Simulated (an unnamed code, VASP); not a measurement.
# One calculation of YLu2F3, two programs

```
Y Lu F
1.0
     5.27786    0.00000    0.00000
    -2.63893    4.57076    0.00000
     0.00000    0.00000    5.09092
Y Lu F
1 2 3
Direct
  0.00000 0.00000 0.00000
  0.66667 0.33333 0.00000
  0.66667 0.33333 0.50000
  0.82842 0.17158 0.00000
  0.82842 0.65684 0.00000
  0.34316 0.17158 0.00000
```

Alike in both runs: task relaxation of cell and atoms; functional PBE; k mesh 6 × 6 × 4; occupations gaussian, width 0.1 eV; no spin polarisation.

|  | VASP | unnamed code |
| --- | --- | --- |
| version | VASP 6.6.1 | unnamed code |
| potentials or method | VASP PAW PBE potentials, release 64 (Y_sv, Lu, F), cutoff 600 eV | scalar-relativistic, plane waves, PAW |
| valence electrons in the cell | 82 | 82 |

|  | VASP | unnamed code | unnamed code less VASP |
| --- | --- | --- | --- |
| gap on the k mesh at the Fermi level, each at its own relaxed structure (eV) | none | none | - |
| relaxed volume (Å³/atom) | 44.13 | 54.50 | +10.368 |
| relaxed length of the cell vector where the two differ most in proportion (Å) | 6.273 | 7.040 | +0.7671 |

A gap of «none» marks a metal or a gap that the smearing closes. One of these differences is far larger than is usual between the two programs; its cause wasn't traced.

Spin-orbit coupling is off throughout. Noted on VASP's run: the volume moved by over 15 %.

Run times:

|  | VASP | unnamed code |
| --- | --- | --- |
| wall time | not given | 14 min |
| run on | 1 core | 1 thread |
| processor | Intel Xeon 6975P-C (Granite Rapids) | Arm Neoverse V1 |
| launch command | `mpirun -np 1 vasp_std > vasp.out` | `dft run input.yaml --threads 1 --pin off --max-ram 2560MiB --backend cpu --events-out ev --progress --plain --runs-dir out` |

Each time is that of a single run on a host shared with other jobs, which can slow it. The unnamed code's time covers its whole relaxation, of 23 steps. The unnamed code was a development build. These times show the scale of the cost.
